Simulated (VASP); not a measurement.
# ZnH2I4 (P1) in VASP: further runs

The runs below take ZnH2I4 through single point, with PBE.

Program: VASP 6.6.1. These are calculated values, not measurements. Logs are shortened: lines on timing, memory, paths and dates and some standing lists are left out, and cuts for length are marked.

**1. The cell of the first run**

The typed cell holds 7 atoms: a = 4.347 Å, b = 7.422 Å, c = 8.293 Å, α = 78.42°, β = 81.53°, γ = 77.79°.

The cell was generated, and may not be a known phase.

**2. Single point, PBE**

Contents of INCAR:

```
SYSTEM = ZnH2I4
PREC = Accurate ; ENCUT = 520
EDIFF = 1E-7 ; ISMEAR = 0
SIGMA = 0.02 ; LREAL = .False.
LASPH = .True. ; NELM = 80
ALGO = Normal ; ISIF = 2
LWAVE = .False. ; LCHARG = .True.
GGA = PE ; LELF = .True.
LVHAR = .True. ; NBANDS = 30
```

Contents of KPOINTS:

```
Automatic mesh
0
Gamma
  6 4 4
  0 0 0
```

Contents of POSCAR:

```
ZnH2I4
1.0
    4.3444566010     -0.0812919779      0.1216196346
    1.7097353882      7.2210042779     -0.1251610286
    1.0262597498      1.6076030232      8.0708611083
Zn H I
1 2 4
Direct
    0.3294909475      0.3765808037      0.4470595229
    0.3799468272      0.0018174402      0.2645581017
    0.7895571249      0.7160071670      0.7265410723
    0.1517300273      0.7335099887      0.3808763278
    0.4567879734      0.2143325439      0.1648907519
    0.5626512521      0.7241396603      0.9023865503
    0.8298348678      0.2336133462      0.6136867031
```

Potentials or basis: VASP PAW PBE potentials, release 64 (Zn, H, I).

On the command line:

```bash
> cat potpaw_PBE.64/Zn/POTCAR potpaw_PBE.64/H/POTCAR potpaw_PBE.64/I/POTCAR > POTCAR
> mpirun -np 1 vasp_std > vasp.out
```

OUTCAR:

```text
SYSTEM = ZnH2I4
   PREC = Accurate
   ENCUT = 520
   EDIFF = 1E-7
   ISMEAR = 0
   LREAL = .False.
   LASPH = .True.
   NELM = 80
   ISIF = 2
   GGA = PE

 ion  position               nearest neighbor table
   1  0.329  0.377  0.447-   4 2.57   7 2.66   7 2.69   5 2.77
   2  0.380  0.002  0.265-   5 1.70
   3  0.790  0.716  0.727-   6 1.64
   4  0.152  0.734  0.381-   1 2.57
   5  0.457  0.214  0.165-   2 1.70   1 2.77
   6  0.563  0.724  0.902-   3 1.64
   7  0.830  0.234  0.614-   1 2.66   1 2.69

  LATTYP: Found a triclinic cell.
 ALAT       =     9.3610226423
 B/A-ratio  =     1.9094360249
 C/A-ratio  =     0.4643636647
 COS(alpha) =     0.0008366608
 COS(beta)  =     0.6321043919
 COS(gamma) =     0.6918171880

  Lattice vectors:

 A1 = (   6.0541919892,   7.1397123000,  -0.0035413940)
 A2 = (   0.1012739252,  16.1309035569,   7.6989194165)
 A3 = (   4.3444566010,  -0.0812919779,   0.1216196346)

Analysis of symmetry for initial positions (statically):
=====================================================================
 Subroutine PRICEL returns:
 Original cell was already a primitive cell.

 Routine SETGRP: Setting up the symmetry group for a
 triclinic supercell.

 Subroutine GETGRP returns: Found  1 space group operations
 (whereof  1 operations were pure point group operations)
 out of a pool of  2 trial point group operations.

The static configuration has the point symmetry C_1 .

Analysis of symmetry for dynamics (positions and initial velocities):
=====================================================================
 Subroutine PRICEL returns:
 Original cell was already a primitive cell.

 Routine SETGRP: Setting up the symmetry group for a
 triclinic supercell.

 Subroutine GETGRP returns: Found  1 space group operations
 (whereof  1 operations were pure point group operations)
 out of a pool of  2 trial point group operations.

The dynamic configuration has the point symmetry C_1 .

 Subroutine INISYM returns: Found  1 space group operations
 (whereof  1 operations are pure point group operations),
 and found     1 'primitive' translations

----------------------------------------------------------------------------------------

                                     Primitive cell

  volume of cell :     254.6331

  direct lattice vectors                    reciprocal lattice vectors
     4.344456601 -0.081291978  0.121619635     0.229667469 -0.054696292 -0.018308896
     1.709735388  7.221004278 -0.125161029     0.003344469  0.137211922 -0.027755972
     1.026259750  1.607603023  8.070861108    -0.003408989  0.002952068  0.123747980

  length of vectors
     4.346918780  7.421708911  8.293153537     0.236799591  0.140031036  0.123830119

  position of ions in fractional coordinates (direct lattice)
     0.329490947  0.376580804  0.447059523
     0.379946827  0.001817440  0.264558102
     0.789557125  0.716007167  0.726541072
     0.151730027  0.733509989  0.380876328
     0.456787973  0.214332544  0.164890752
     0.562651252  0.724139660  0.902386550
     0.829834868  0.233613346  0.613686703

  ion indices of the primitive-cell ions
   primitive index   ion index
                 1           1
                 2           2
                 3           3
                 4           4
                 5           5
                 6           6
                 7           7

----------------------------------------------------------------------------------------

 KPOINTS: Automatic mesh

Automatic generation of k-mesh.
 Grid dimensions read from file:
 generate k-points for:    6    4    4

 Generating k-lattice:

  Cartesian coordinates                     Fractional coordinates (reciprocal lattice)
     0.038277911 -0.009116049 -0.003051483     0.166666667 -0.000000000 -0.000000000
     0.000836117  0.034302981 -0.006938993    -0.000000000  0.250000000  0.000000000
    -0.000852247  0.000738017  0.030936995     0.000000000  0.000000000  0.250000000

  Length of vectors
     0.039466599  0.035007759  0.030957530

  Shift w.r.t. Gamma in fractional coordinates (k-lattice)
     0.000000000  0.000000000  0.000000000

 Subroutine IBZKPT returns following result:
 ===========================================

 Found     52 irreducible k-points:

 Following reciprocal coordinates:
            Coordinates               Weight
  0.000000  0.000000  0.000000      1.000000
  0.166667  0.000000  0.000000      2.000000
  0.333333 -0.000000 -0.000000      2.000000
  0.500000  0.000000 -0.000000      1.000000
  0.000000  0.250000  0.000000      2.000000
  0.166667  0.250000  0.000000      2.000000
[... 16 lines left out ...]
  0.333333  0.250000  0.250000      2.000000
  0.500000  0.250000  0.250000      2.000000
 [... further k-points ...]
   k-points           NKPTS =     52   k-points in BZ     NKDIM =     52   number of bands    NBANDS=     30
   number of dos      NEDOS =    301   number of ions     NIONS =      7
   total plane-waves  NPLWV = 114688
   dimension x,y,z NGX =    32 NGY =   56 NGZ =   64
   dimension x,y,z NGXF=    64 NGYF=  112 NGZF=  128
   ions per type =               1   2   4
   NGX,Y,Z   is equivalent  to a cutoff of  12.24, 12.54, 12.83 a.u.
   NGXF,Y,Z  is equivalent  to a cutoff of  24.48, 25.09, 25.66 a.u.
 SYSTEM =  ZnH2I4
   PREC   = accura    normal or accurate (medium, high low for compatibility)
   ISTART =      0    job   : 0-new  1-cont  2-samecut
   ICHARG =      2    charge: 1-file 2-atom 10-const
   ISPIN  =      1    spin polarized calculation?
   LNONCOLLINEAR =      F non collinear calculations
   LSORBIT =      F    spin-orbit coupling
   LASPH  =      T    aspherical Exc in radial PAW
   ENCUT  =  520.0 eV  38.22 Ry    6.18 a.u.   8.08 13.80 15.42*2*pi/ulx,y,z
   NELM   =     80;   NELMIN=  2; NELMDL= -5     # of ELM steps
   EDIFF  = 0.1E-06   stopping-criterion for ELM
   LREAL  =      F    real-space projection
   EDIFFG = 0.1E-05   stopping-criterion for IOM
   NSW    =      0    number of steps for IOM
   IBRION =     -1    ionic relax: 0-MD 1-quasi-New 2-CG
   NFREE  =      0    steps in history (QN), initial steepest desc. (CG)
   ISIF   =      2    stress and relaxation
   ISYM   =      2    0-nonsym 1-usesym 2-fastsym
   POTIM  = 0.5000    time-step for ionic-motion
   TEBEG  =    0.0;   TEEND  =   0.0 temperature during run
   PSTRESS=    0.0 pullay stress
   NELECT =      42.0000    total number of electrons
   NUPDOWN=      -1.0000    fix difference up-down
   EMIN   =  10.00;   EMAX   =-10.00  energy-range for DOS
   EFERMI =   0.00;   METHOD = LEGACY
   ISMEAR =     0;   SIGMA  =   0.02  broadening in eV -4-tet -1-fermi 0-gaus
   EFERMI_NEDOS =   21; number of points for ismear=-14 and -15
   IALGO  =     38    algorithm
   IMIX   =      4    mixing-type and parameters
     AMIX     =   0.40;   BMIX     =  1.00
     AMIX_MAG =   1.60;   BMIX_MAG =  1.00
  volume/ion in A,a.u.               =      36.38       245.48
  Fermi-wavevector in a.u.,A,eV,Ry     =   0.897814  1.696622 10.967246  0.806070
  Thomas-Fermi vector in A             =   2.020445
   LORBIT       =      0    0 simple, 1 ext, 2 COOP (PROOUT), +10 PAW based schemes
   GGA     = PE    functional components
   LHFCALC =     F    Hartree Fock is set to
   AEXX    =    0.0000 exact exchange contribution
   IVDW    =     0    specifies the selected vdW correction
   LEPSILON=     F    determine dielectric tensor
   LRPA    =     F    only Hartree local field effects (RPA)
 non-spin polarized calculation
 Gauss-broadening in eV      SIGMA  =   0.02
  energy-cutoff  :      520.00
  volume of cell :      254.63
 maximum number of plane-waves:      6886
   NGX = 17   NGY = 27   NGZ = 31

 number of electron      42.0000001 magnetization

 Free energy of the ion-electron system (eV)
  ---------------------------------------------------
  ext. energy  EPLUGINS =         0.00000000
  ---------------------------------------------------
  free energy    TOTEN  =       -15.49647017 eV

  energy without entropy =      -15.49647017  energy(sigma->0) =      -15.49647017

 E-fermi :   0.2485     XC(G=0):  -7.0767

 val. band max:        0.1295103450   @ k =  -0.0000   0.5000   0.5000
 cond. band min:       2.6301837624   @ k =   0.0000   0.5000   0.0000
 fundamental gap:      2.5006734174
 Fermi energy:         0.2485003494

 k-point     1 :       0.0000    0.0000    0.0000
  band No.  band energies     occupation
      1     -12.4757      2.00000
      2     -11.6871      2.00000
      3     -11.5562      2.00000
      4     -11.0313      2.00000
      5      -6.1431      2.00000
      6      -6.0488      2.00000
[... 22 lines left out ...]
     29       7.1054      0.00000
     30       7.2658      0.00000

 k-point     2 :       0.1667    0.0000    0.0000
  band No.  band energies     occupation
      1     -12.4392      2.00000
      2     -11.6432      2.00000
      3     -11.5219      2.00000
      4     -11.0114      2.00000
      5      -6.1305      2.00000
      6      -6.0394      2.00000
[... 22 lines left out ...]
     29       7.1858      0.00000
     30       7.6108      0.00000

 k-point     3 :       0.3333   -0.0000   -0.0000
  band No.  band energies     occupation
      1     -12.3646      2.00000
      2     -11.5531      2.00000
      3     -11.4459      2.00000
      4     -10.9739      2.00000
      5      -6.0959      2.00000
      6      -6.0338      2.00000
[... 22 lines left out ...]
     29       7.1963      0.00000
     30       7.5174      0.00000

 k-point     4 :       0.5000    0.0000   -0.0000
  band No.  band energies     occupation
      1     -12.3264      2.00000
      2     -11.5078      2.00000
      3     -11.4024      2.00000
      4     -10.9572      2.00000
      5      -6.0768      2.00000
      6      -6.0289      2.00000
[... 22 lines left out ...]
     29       7.0762      0.00000
     30       7.4368      0.00000

 k-point     5 :       0.0000    0.2500    0.0000
  band No.  band energies     occupation
      1     -12.4600      2.00000
      2     -11.6788      2.00000
      3     -11.5779      2.00000
      4     -11.0457      2.00000
      5      -6.1442      2.00000
      6      -6.0808      2.00000
[... 22 lines left out ...]
     29       6.9565      0.00000
     30       7.3314      0.00000
[... 526 lines left out ...]
     29       7.0206      0.00000
     30       7.2819      0.00000

 k-point    22 :       0.1667    0.2500    0.2500
  band No.  band energies     occupation
      1     -12.4268      2.00000
      2     -11.6414      2.00000
      3     -11.5331      2.00000
      4     -11.0240      2.00000
      5      -6.1335      2.00000
      6      -6.0650      2.00000
[... 22 lines left out ...]
     29       7.0756      0.00000
     30       7.5397      0.00000

 k-point    23 :       0.3333    0.2500    0.2500
  band No.  band energies     occupation
      1     -12.3576      2.00000
      2     -11.5525      2.00000
      3     -11.4548      2.00000
      4     -10.9762      2.00000
      5      -6.1012      2.00000
      6      -6.0506      2.00000
[... 22 lines left out ...]
     29       7.0130      0.00000
     30       7.5009      0.00000

 k-point    24 :       0.5000    0.2500    0.2500
  band No.  band energies     occupation
      1     -12.3187      2.00000
      2     -11.5021      2.00000
      3     -11.4119      2.00000
      4     -10.9667      2.00000
      5      -6.0814      2.00000
      6      -6.0518      2.00000
[... 22 lines left out ...]
     29       7.2200      0.00000
     30       7.5645      0.00000

 [... further k-points ...]

------------------------ aborting loop because EDIFF is reached ----------------------------------------

  FORCE on cell =-STRESS in cart. coord.  units (eV):
  Direction    XX          YY          ZZ          XY          YZ          ZX
  --------------------------------------------------------------------------------------
  -------------------------------------------------------------------------------------
  Total        0.0076694     -0.0023307      0.0351796      0.0009360     -0.0151050      0.0237513
  in kB        0.0482569     -0.0146647      0.2213535      0.0058894     -0.0950421      0.1494453
  external PRESSURE =       0.0849819 kB  Pullay stress =       0.0000000 kB

 VOLUME and BASIS-vectors are now :
 -----------------------------------------------------------------------------
  energy-cutoff  :      520.00
  volume of cell :      254.63
      direct lattice vectors                 reciprocal lattice vectors
     4.344456601 -0.081291978  0.121619635     0.229667469 -0.054696292 -0.018308896
     1.709735388  7.221004278 -0.125161029     0.003344469  0.137211922 -0.027755972
     1.026259750  1.607603023  8.070861108    -0.003408989  0.002952068  0.123747980

 POSITION                                       TOTAL-FORCE (eV/Angst)
 -----------------------------------------------------------------------------------
      2.53411      3.41120      3.60109        -0.005857      0.004733      0.003804
      1.92528      0.40754      2.18119        -0.003427     -0.001149      0.001893
      5.40000      6.27410      5.87022         0.005663     -0.001213     -0.006420
      2.30417      5.89664      3.00065         0.000514      0.004634     -0.004559
      2.52017      1.77564      1.35954         0.003598     -0.002872     -0.005311
      4.60858      6.63396      7.26083        -0.005359      0.000754      0.006170
      4.63440      2.60603      5.02467         0.004869     -0.004888      0.004422
 -----------------------------------------------------------------------------------
    total drift:                                0.000385      0.000747     -0.000375

  FREE ENERGIE OF THE ION-ELECTRON SYSTEM (eV)
  ---------------------------------------------------
  free  energy   TOTEN  =       -15.4964701738 eV

  energy  without entropy=      -15.4964701738  energy(sigma->0) =      -15.49647017
```

It took 3.4 min on 1 thread of Intel Xeon 6975P-C (Granite Rapids), shared host; peak memory 0.55 GiB.

Results:

```
Free energy            : -15.4965 eV
Pressure               : 0.0 GPa
Largest force          : 0.009 eV/Å
Band gap on the k mesh : 2.50 eV (least direct gap 2.51 eV)
```

Forces on the atoms (eV/Å):
```
Zn  -0.006  0.005  0.004
H   -0.003 -0.001  0.002
H    0.006 -0.001 -0.006
I    0.001  0.005 -0.005
I    0.004 -0.003 -0.005
I   -0.005  0.001  0.006
I    0.005 -0.005  0.004
```

Levels at points of the mesh, in eV from the valence-band top:
```csv
k point,band 18,band 19,band 20,band 21,band 22,band 23,band 24,band 25
"(0.00, 0.00, 0.00)",-0.67,-0.32,-0.09,-0.02,2.54,3.66,4.37,5.03
"(0.50, 0.00, 0.00)",-1.12,-0.88,-0.63,-0.46,3.32,4.02,4.69,5.20
"(0.00, 0.50, 0.00)",-0.63,-0.41,-0.10,-0.01,2.50,4.14,4.24,4.51
"(0.50, 0.50, 0.00)",-1.05,-0.90,-0.61,-0.50,3.20,4.14,4.73,5.35
"(0.00, 0.00, 0.50)",-0.76,-0.46,-0.20,-0.03,2.87,3.89,5.01,5.22
"(0.50, 0.00, 0.50)",-1.04,-0.86,-0.46,-0.36,3.13,3.67,4.24,4.78
"(0.00, 0.50, 0.50)",-0.65,-0.57,-0.17,0.00,2.76,4.14,4.73,5.11
"(0.50, 0.50, 0.50)",-0.93,-0.73,-0.53,-0.37,2.98,3.96,4.08,5.17
```

Caveat: spin-orbit coupling is left out, which moves the levels of the heavy elements. A k mesh can miss the band edges.

**3. Single point, PBE**

Contents of INCAR:

```
SYSTEM = ZnH2I4
ALGO = Normal
EDIFF = 1E-6
ENCUT = 500
GGA = PE
GGA_COMPAT = .FALSE.
ISIF = 2
ISMEAR = 0
LASPH = .TRUE.
LCHARG = .TRUE.
LELF = .TRUE.
LREAL = .FALSE.
LVHAR = .TRUE.
LWAVE = .FALSE.
NBANDS = 30
NELM = 120
PREC = Accurate
SIGMA = 0.1
```

Contents of KPOINTS:

```
k-points
0
G
  4 2 2
  0 0 0
```

POSCAR is that of step 2.

Potentials or basis: VASP PAW PBE potentials, release 64 (Zn, H, I).

On the command line:

```bash
> cat potpaw_PBE.64/Zn/POTCAR potpaw_PBE.64/H/POTCAR potpaw_PBE.64/I/POTCAR > POTCAR
> mpirun -np 1 vasp_std > vasp.out
```

It took 2.1 min on 1 thread of AMD EPYC (Zen 3), shared host; peak memory 0.32 GiB.

It converged, with:

* Free energy: -15.4788 eV
* Pressure: 0.0 GPa
* Largest force: 0.013 eV/Å
* Band gap on the k mesh: 2.50 eV (least direct gap 2.51 eV)

Forces on the atoms (eV/Å):
```
Zn  -0.006  0.009  0.003
H    0.001  0.006 -0.002
H    0.005 -0.002 -0.005
I   -0.003 -0.001 -0.002
I    0.006 -0.011 -0.001
I   -0.006  0.001 -0.002
I    0.002 -0.002  0.008
```

Levels at points of the mesh, in eV from the valence-band top:
| k point | band 18 | band 19 | band 20 | band 21 | band 22 | band 23 | band 24 | band 25 |
| --- | --- | --- | --- | --- | --- | --- | --- | --- |
| (0.00, 0.00, 0.00) | -0.67 | -0.32 | -0.09 | -0.02 | 2.54 | 3.66 | 4.37 | 5.03 |
| (0.50, 0.00, 0.00) | -1.12 | -0.88 | -0.63 | -0.46 | 3.32 | 4.02 | 4.69 | 5.20 |
| (0.00, 0.50, 0.00) | -0.63 | -0.41 | -0.10 | -0.01 | 2.50 | 4.14 | 4.24 | 4.51 |
| (0.50, 0.50, 0.00) | -1.05 | -0.90 | -0.60 | -0.50 | 3.20 | 4.14 | 4.73 | 5.35 |
| (0.00, 0.00, 0.50) | -0.76 | -0.46 | -0.19 | -0.03 | 2.87 | 3.89 | 5.01 | 5.22 |
| (0.50, 0.00, 0.50) | -1.03 | -0.86 | -0.46 | -0.35 | 3.13 | 3.67 | 4.24 | 4.78 |
| (0.00, 0.50, 0.50) | -0.65 | -0.57 | -0.16 | 0.00 | 2.76 | 4.14 | 4.73 | 5.11 |
| (0.50, 0.50, 0.50) | -0.92 | -0.73 | -0.53 | -0.37 | 2.98 | 3.96 | 4.08 | 5.17 |

Caveat: the k points lie up to 0.44 Å⁻¹ apart; spin-orbit coupling is left out, which moves the levels of the heavy elements.
